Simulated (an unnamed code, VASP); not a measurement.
Two plane-wave programs on AlB5As6

```xyz
12
Lattice="3.5969 0.0000 0.0000 -1.7984 3.1150 0.0000 0.0000 0.0000 17.6211" Properties=species:S:1:pos:R:3 pbc="T T T"
Al    0.0000    0.0000    8.8105
B     0.0000    0.0000    0.0000
B     0.0000    2.0767   14.6842
B     1.7984    1.0383   11.7474
B     0.0000    2.0767    5.8737
B     1.7984    1.0383    2.9368
As    0.0000    2.0767   16.8868
As    1.7984    1.0383   13.9500
As    0.0000    0.0000   11.0132
As    0.0000    2.0767    8.0763
As    1.7984    1.0383    5.1395
As    0.0000    0.0000    2.2026
```

Alike in both runs: task single point; functional PBE; k mesh 6 × 6 × 1; occupations gaussian, width 0.1 eV; no spin polarisation.

|  | VASP | unnamed code |
| --- | --- | --- |
| version | VASP 6.6.1 | unnamed code |
| potentials or method | VASP PAW PBE potentials, release 64 (Al, B, As) | scalar-relativistic, plane waves, PAW |
| plane-wave cutoff (eV) | 520 | 420 |
| valence electrons in the cell | 48 | 108 |

The unnamed code gave:

| Item | Value |
| --- | --- |
| gap on the k mesh at the Fermi level (eV) | 1.30 |
| least direct gap on the mesh (eV) | 1.69 |
| pressure (GPa) | -4.2 |
| traceless stress, the component that is largest in VASP (GPa) | -0.10 |
| rms of the force components (eV/Å) | 0.939 |

Q: What did VASP give for the same quantities?

A: gap on the k mesh at the Fermi level (eV): 1.29; least direct gap on the mesh (eV): 1.70; pressure (GPa): -3.9; traceless stress, the component that is largest in VASP (GPa): -0.11; rms of the force components (eV/Å): 0.943.

Atom by atom the forces differ by 0.005 eV/Å (rms over components). VASP's potentials hold 48 valence electrons a cell and the unnamed code's 108, so a difference there can come from the potentials and not from the codes.

How long it took:

- unnamed code: 14 s of wall time on 1 thread of an AMD EPYC (Zen 3), started by `dft run input.yaml --threads 1 --pin off --max-ram 2560MiB --backend cpu --events-out ev --progress --plain --runs-dir out`.

Each time is that of a single run on a host shared with other jobs, which can slow it. A run may also have computed things that aren't shown. The unnamed code was a development build.
